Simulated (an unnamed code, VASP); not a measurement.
# One calculation of LiF, two programs

```
Li F
1.0
     2.00396    2.00396    0.00000
    -2.00396    2.00396    0.00000
     0.00000    2.00396    2.00396
Li F
1 1
Direct
  0.00000 0.00000 0.00000
  0.50000 0.50000 0.00000
```

Alike in both runs: functional PBEsol; k mesh 14 × 14 × 14; occupations fermi-dirac, width 0.1 eV; no spin polarisation.

The unnamed code relaxed the structure, and its values are those at the end. VASP's run is a single point on that final structure, the one shown.

|  | VASP | unnamed code |
| --- | --- | --- |
| version | VASP 6.6.1 | unnamed code |
| potentials or method | VASP PAW PBE potentials, release 64 (Li_sv, F) | PAW with the unnamed code's default frozen-core files, scalar-relativistic |
| plane-wave cutoff (eV) | 750 | 420 |
| valence electrons in the cell | 10 | 10 |

The unnamed code gave:

```
pressure (GPa) : 0.0
```

Which values does VASP return?

Pressure (GPa): -0.5.

VASP's potentials were made for PBE, not for PBEsol. With one functional, cell and mesh, what is left measures potentials, basis and numerics.

Time and hardware:

|  | unnamed code | VASP |
| --- | --- | --- |
| wall time | 7.1 s | not given |
| run on | 1 thread | 1 core |
| processor | Intel Xeon Platinum 8488C (Sapphire Rapids) | Intel Xeon 8259CL |
| launch command | `dft run input.yaml --threads 1 --pin off --max-ram 3072MiB --backend cpu --events-out ev --progress --plain --runs-dir out` | `mpirun -np 1 vasp_std > vasp.out` |

Each time is that of a single run on a host shared with other jobs, which can slow it. The unnamed code's time covers its whole relaxation, of 6 steps. The unnamed code was a development build. These times show the scale of the cost.
